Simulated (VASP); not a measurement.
Set up this calculation in VASP 6.6.1, as the native input.

- Task: electric field gradients
- Functional: PBE
- Potentials or basis: VASP PAW PBE potentials, release 64 (P)
- Cutoff: 520 eV
- k mesh: 20 × 20 × 20
- Occupations: fermi-dirac, width 0.05 eV
- Spin: no spin polarisation
- Dipole correction: no
- Further INCAR settings: ALGO = Normal; EDIFF = 1e-08; NBANDS = 8

The structure of P lies in POSCAR:

```
P
1.0
    0.0000000000      1.9758789581      1.9758789581
    1.9758789581      0.0000000000      1.9758789581
    1.9758789581      1.9758789581      0.0000000000
P
1
Direct
    0.0000000000      0.0000000000      0.0000000000
```

This cell differs from its parent crystal: volume scaled by 1.06.

One way to write it, as run:

INCAR

```
PREC = Accurate
ENCUT = 520
EDIFF = 1E-8
ISMEAR = -1
SIGMA = 0.05
LREAL = F
LASPH = T
NELM = 100
ALGO = Normal
ISIF = 2
LWAVE = F
LCHARG = F
GGA = PE
LEFG = T
NBANDS = 8
```

KPOINTS

```
regular mesh
0
Gamma
  20 20 20
```

Potentials or basis: VASP PAW PBE potentials, release 64 (P).

The run is started by

```bash
$ cat potpaw_PBE.64/P/POTCAR > POTCAR
$ mpirun -np 1 vasp_std > vasp.out
```

Results of the run:

The pressure is -4.9 GPa.

Caveat: without QUAD_EFG the Cq values of the log hold for a quadrupole moment of 1 mb, not for the nuclei.

Wall time 14 s on 1 thread of Intel(R) Xeon(R) Platinum 8375C CPU @ 2.90GHz (Ice Lake) (shared host), peak memory 0.15 GiB.
